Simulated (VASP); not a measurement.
# RaSi (Pm-3m) in VASP: a series of runs

Aim: see how the results for RaSi move with the level of theory and the settings. Levels: PBE, PBEsol, LDA. Tasks: single point.

Everything below comes from runs of VASP 6.6.1. Logs are shortened: lines on timing, memory, paths and dates and some standing lists are left out, and cuts for length are marked.

## Step 1: The cell of the first run

It takes space group Pm-3m (No. 221, cubic). Conventional cell: a = 4.122 Å, b = 4.122 Å, c = 4.122 Å, α = 90.00°, β = 90.00°, γ = 90.00°. Ra (site symmetry m-3m) has 8 Si at 3.57 Å and 6 Ra at 4.12 Å within 4.7 Å. Si (site symmetry m-3m) has 8 Ra at 3.57 Å and 6 Si at 4.12 Å within 4.7 Å.

## Step 2: Single point, PBE

INCAR

```
SYSTEM = RaSi
  ALGO = Normal
  EDIFF = 1E-6
  ENCUT = 500
  GGA = PE
  GGA_COMPAT = .FALSE.
  ISIF = 2
  ISMEAR = 0
  LASPH = .TRUE.
  LCHARG = .FALSE.
  LREAL = .FALSE.
  LWAVE = .FALSE.
  NBANDS = 14
  NELM = 120
  PREC = Accurate
  SIGMA = 0.05
```

KPOINTS

```
k-points
0
G
  8 8 8
  0 0 0
```

POSCAR

```
RaSi
1.0
    4.1224972519      0.0000000000      0.0000000000
    0.0000000000      4.1224972519      0.0000000000
    0.0000000000      0.0000000000      4.1224972519
Ra Si
1 1
Direct
    0.0000000000      0.0000000000      0.0000000000
    0.5000000000      0.5000000000      0.5000000000
```

Potentials or basis: VASP PAW PBE potentials, release 64 (Ra_sv, Si).

Started as:

```console
$ cat potpaw_PBE.64/Ra_sv/POTCAR potpaw_PBE.64/Si/POTCAR > POTCAR
$ mpirun -np 1 vasp_std > vasp.out
```

OUTCAR:

```text
SYSTEM = RaSi
   EDIFF = 1E-6
   ENCUT = 500
   GGA = PE
   ISIF = 2
   ISMEAR = 0
   LASPH = .TRUE.
   LREAL = .FALSE.
   NELM = 120
   PREC = Accurate

 ion  position               nearest neighbor table
   1  0.000  0.000  0.000-
   2  0.500  0.500  0.500-

  LATTYP: Found a simple cubic cell.
 ALAT       =     4.1224972519

  Lattice vectors:

 A1 = (   4.1224972519,   0.0000000000,   0.0000000000)
 A2 = (   0.0000000000,   4.1224972519,   0.0000000000)
 A3 = (   0.0000000000,   0.0000000000,   4.1224972519)

Analysis of symmetry for initial positions (statically):
=====================================================================
 Subroutine PRICEL returns:
 Original cell was already a primitive cell.

 Routine SETGRP: Setting up the symmetry group for a
 simple cubic supercell.

 Subroutine GETGRP returns: Found 48 space group operations
 (whereof 48 operations were pure point group operations)
 out of a pool of 48 trial point group operations.

The static configuration has the point symmetry O_h .

Analysis of symmetry for dynamics (positions and initial velocities):
=====================================================================
 Subroutine PRICEL returns:
 Original cell was already a primitive cell.

 Routine SETGRP: Setting up the symmetry group for a
 simple cubic supercell.

 Subroutine GETGRP returns: Found 48 space group operations
 (whereof 48 operations were pure point group operations)
 out of a pool of 48 trial point group operations.

The dynamic configuration has the point symmetry O_h .

 Subroutine INISYM returns: Found 48 space group operations
 (whereof 48 operations are pure point group operations),
 and found     1 'primitive' translations

----------------------------------------------------------------------------------------

                                     Primitive cell

  volume of cell :      70.0618

  direct lattice vectors                    reciprocal lattice vectors
     4.122497252  0.000000000  0.000000000     0.242571417  0.000000000  0.000000000
     0.000000000  4.122497252  0.000000000     0.000000000  0.242571417  0.000000000
     0.000000000  0.000000000  4.122497252     0.000000000  0.000000000  0.242571417

  length of vectors
     4.122497252  4.122497252  4.122497252     0.242571417  0.242571417  0.242571417

  position of ions in fractional coordinates (direct lattice)
     0.000000000  0.000000000  0.000000000
     0.500000000  0.500000000  0.500000000

  ion indices of the primitive-cell ions
   primitive index   ion index
                 1           1
                 2           2

----------------------------------------------------------------------------------------

 KPOINTS: k-points

Automatic generation of k-mesh.
 Grid dimensions read from file:
 generate k-points for:    8    8    8

 Generating k-lattice:

  Cartesian coordinates                     Fractional coordinates (reciprocal lattice)
     0.030321427  0.000000000  0.000000000     0.125000000  0.000000000  0.000000000
     0.000000000  0.030321427  0.000000000     0.000000000  0.125000000  0.000000000
     0.000000000  0.000000000  0.030321427     0.000000000  0.000000000  0.125000000

  Length of vectors
     0.030321427  0.030321427  0.030321427

  Shift w.r.t. Gamma in fractional coordinates (k-lattice)
     0.000000000  0.000000000  0.000000000

 Subroutine IBZKPT returns following result:
 ===========================================

 Found     35 irreducible k-points:

 Following reciprocal coordinates:
            Coordinates               Weight
  0.000000  0.000000  0.000000      1.000000
  0.125000  0.000000  0.000000      6.000000
  0.250000  0.000000  0.000000      6.000000
  0.375000  0.000000  0.000000      6.000000
  0.500000  0.000000  0.000000      3.000000
  0.125000  0.125000  0.000000     12.000000
[... 16 lines left out ...]
  0.375000  0.375000  0.125000     24.000000
  0.500000  0.375000  0.125000     24.000000
 [... further k-points ...]
   k-points           NKPTS =     35   k-points in BZ     NKDIM =     35   number of bands    NBANDS=     14
   number of dos      NEDOS =    301   number of ions     NIONS =      2
   total plane-waves  NPLWV =  27000
   dimension x,y,z NGX =    30 NGY =   30 NGZ =   30
   dimension x,y,z NGXF=    60 NGYF=   60 NGZF=   60
   ions per type =               1   1
   NGX,Y,Z   is equivalent  to a cutoff of  12.10, 12.10, 12.10 a.u.
   NGXF,Y,Z  is equivalent  to a cutoff of  24.20, 24.20, 24.20 a.u.
 SYSTEM =  RaSi
   PREC   = accura    normal or accurate (medium, high low for compatibility)
   ISTART =      0    job   : 0-new  1-cont  2-samecut
   ICHARG =      2    charge: 1-file 2-atom 10-const
   ISPIN  =      1    spin polarized calculation?
   LNONCOLLINEAR =      F non collinear calculations
   LSORBIT =      F    spin-orbit coupling
   LASPH  =      T    aspherical Exc in radial PAW
   ENCUT  =  500.0 eV  36.75 Ry    6.06 a.u.   7.52  7.52  7.52*2*pi/ulx,y,z
   NELM   =    120;   NELMIN=  2; NELMDL= -5     # of ELM steps
   EDIFF  = 0.1E-05   stopping-criterion for ELM
   LREAL  =      F    real-space projection
   EDIFFG = 0.1E-04   stopping-criterion for IOM
   NSW    =      0    number of steps for IOM
   IBRION =     -1    ionic relax: 0-MD 1-quasi-New 2-CG
   NFREE  =      0    steps in history (QN), initial steepest desc. (CG)
   ISIF   =      2    stress and relaxation
   ISYM   =      2    0-nonsym 1-usesym 2-fastsym
   POTIM  = 0.5000    time-step for ionic-motion
   TEBEG  =    0.0;   TEEND  =   0.0 temperature during run
   PSTRESS=    0.0 pullay stress
   NELECT =      14.0000    total number of electrons
   NUPDOWN=      -1.0000    fix difference up-down
   EMIN   =  10.00;   EMAX   =-10.00  energy-range for DOS
   EFERMI =   0.00;   METHOD = LEGACY
   ISMEAR =     0;   SIGMA  =   0.05  broadening in eV -4-tet -1-fermi 0-gaus
   EFERMI_NEDOS =   21; number of points for ismear=-14 and -15
   IALGO  =     38    algorithm
   IMIX   =      4    mixing-type and parameters
     AMIX     =   0.40;   BMIX     =  1.00
     AMIX_MAG =   1.60;   BMIX_MAG =  1.00
  volume/ion in A,a.u.               =      35.03       236.40
  Fermi-wavevector in a.u.,A,eV,Ry     =   0.957100  1.808656 12.463476  0.916040
  Thomas-Fermi vector in A             =   2.086087
   LORBIT       =      0    0 simple, 1 ext, 2 COOP (PROOUT), +10 PAW based schemes
   GGA     = PE    functional components
   LHFCALC =     F    Hartree Fock is set to
   AEXX    =    0.0000 exact exchange contribution
   IVDW    =     0    specifies the selected vdW correction
   LEPSILON=     F    determine dielectric tensor
   LRPA    =     F    only Hartree local field effects (RPA)
 non-spin polarized calculation
 Gauss-broadening in eV      SIGMA  =   0.05
  energy-cutoff  :      500.00
  volume of cell :       70.06
 maximum number of plane-waves:      1800
   NGX = 15   NGY = 15   NGZ = 15

 number of electron      13.9999996 magnetization

 Free energy of the ion-electron system (eV)
  ---------------------------------------------------
  ext. energy  EPLUGINS =         0.00000000
  ---------------------------------------------------
  free energy    TOTEN  =        -6.48579891 eV

  energy without entropy =       -6.48374736  energy(sigma->0) =       -6.48477314

 E-fermi :   4.2993     XC(G=0):  -9.0634

 val. band max:        4.2849574204   @ k =   0.2500   0.1250   0.1250
 cond. band min:       4.3544538137   @ k =   0.5000   0.1250   0.0000
 fundamental gap:      0.0694963933
 Fermi energy:         4.2993256083

 k-point     1 :       0.0000    0.0000    0.0000
  band No.  band energies     occupation
      1     -25.4429      2.00000
      2      -6.9483      2.00000
      3      -6.9483      2.00000
      4      -6.9483      2.00000
      5      -3.2781      2.00000
      6       5.0196      0.00000
      7       5.0196      0.00000
      8       5.4574      0.00000
      9       5.4574      0.00000
     10       5.4574      0.00000
     11       7.8530      0.00000
     12      10.1252      0.00000
     13      10.1252      0.00000
     14      10.1252      0.00000

 k-point     2 :       0.1250    0.0000    0.0000
  band No.  band energies     occupation
      1     -25.4373      2.00000
      2      -7.1358      2.00000
      3      -6.9328      2.00000
      4      -6.9328      2.00000
      5      -3.0571      2.00000
      6       4.2336      1.93701
      7       5.1277      0.00000
      8       5.3283      0.00000
      9       5.3283      0.00000
     10       5.9063      0.00000
     11       8.6166      0.00000
     12      10.0211      0.00000
     13      10.0211      0.00000
     14      10.2118      0.00000

 k-point     3 :       0.2500    0.0000    0.0000
  band No.  band energies     occupation
      1     -25.4237      2.00000
      2      -7.5271      2.00000
      3      -6.8949      2.00000
      4      -6.8949      2.00000
      5      -2.5366      2.00000
      6       2.9692      2.00000
      7       5.0244      0.00000
      8       5.0244      0.00000
      9       5.4389      0.00000
     10       7.0895      0.00000
     11       9.6807      0.00000
     12       9.8316      0.00000
     13      10.0516      0.00000
     14      10.0516      0.00000
[... 324 lines left out ...]
 k-point    23 :       0.3750    0.3750    0.1250
  band No.  band energies     occupation
      1     -25.3732      2.00000
      2      -7.6337      2.00000
      3      -7.5755      2.00000
      4      -6.9079      2.00000
      5      -2.0630      2.00000
      6       2.9680      2.00000
      7       3.5416      2.00000
      8       4.7144      0.00000
      9       6.3804      0.00000
     10       8.1506      0.00000
     11       8.1989      0.00000
     12       9.2002      0.00000
     13      10.3037      0.00000
     14      10.8262      0.00000

 k-point    24 :       0.5000    0.3750    0.1250
  band No.  band energies     occupation
      1     -25.3678      2.00000
      2      -7.7175      2.00000
      3      -7.5640      2.00000
      4      -6.8916      2.00000
      5      -2.1020      2.00000
      6       3.1210      2.00000
      7       3.4031      2.00000
      8       4.8829      0.00000
      9       5.9994      0.00000
     10       8.0156      0.00000
     11       8.1714      0.00000
     12       9.3842      0.00000
     13      10.4443      0.00000
     14      11.4292      0.00000

 [... further k-points ...]

------------------------ aborting loop because EDIFF is reached ----------------------------------------

  FORCE on cell =-STRESS in cart. coord.  units (eV):
  Direction    XX          YY          ZZ          XY          YZ          ZX
  --------------------------------------------------------------------------------------
  -------------------------------------------------------------------------------------
  Total       -0.0046331     -0.0046331     -0.0046331      0.0000000     -0.0000000     -0.0000000
  in kB       -0.1059492     -0.1059492     -0.1059492      0.0000000     -0.0000000     -0.0000000
  external PRESSURE =      -0.1059492 kB  Pullay stress =       0.0000000 kB

 VOLUME and BASIS-vectors are now :
 -----------------------------------------------------------------------------
  energy-cutoff  :      500.00
  volume of cell :       70.06
      direct lattice vectors                 reciprocal lattice vectors
     4.122497252  0.000000000  0.000000000     0.242571417  0.000000000  0.000000000
     0.000000000  4.122497252  0.000000000     0.000000000  0.242571417  0.000000000
     0.000000000  0.000000000  4.122497252     0.000000000  0.000000000  0.242571417

 POSITION                                       TOTAL-FORCE (eV/Angst)
 -----------------------------------------------------------------------------------
      0.00000      0.00000      0.00000         0.000000      0.000000      0.000000
      2.06125      2.06125      2.06125         0.000000      0.000000      0.000000
 -----------------------------------------------------------------------------------
    total drift:                                0.000000     -0.000000     -0.000000

  FREE ENERGIE OF THE ION-ELECTRON SYSTEM (eV)
  ---------------------------------------------------
  free  energy   TOTEN  =        -6.4857989146 eV

  energy  without entropy=       -6.4837473612  energy(sigma->0) =       -6.48477314
```

Run time: 40 s. Hardware: 1 thread of Intel Xeon 8259CL, shared host; peak memory 0.2 GiB.

What came out:

- Free energy: -6.4858 eV
- Pressure: 0.0 GPa
- Band gap on the k mesh: zero (bands 7 and 8 overlap by 3.03 eV)

Caveat: spin-orbit coupling is left out, which moves the levels of the heavy elements.

(Continued in part 2 of 2.)

The gap in the log of VASP goes by the Fermi energy; the results here count the filled bands.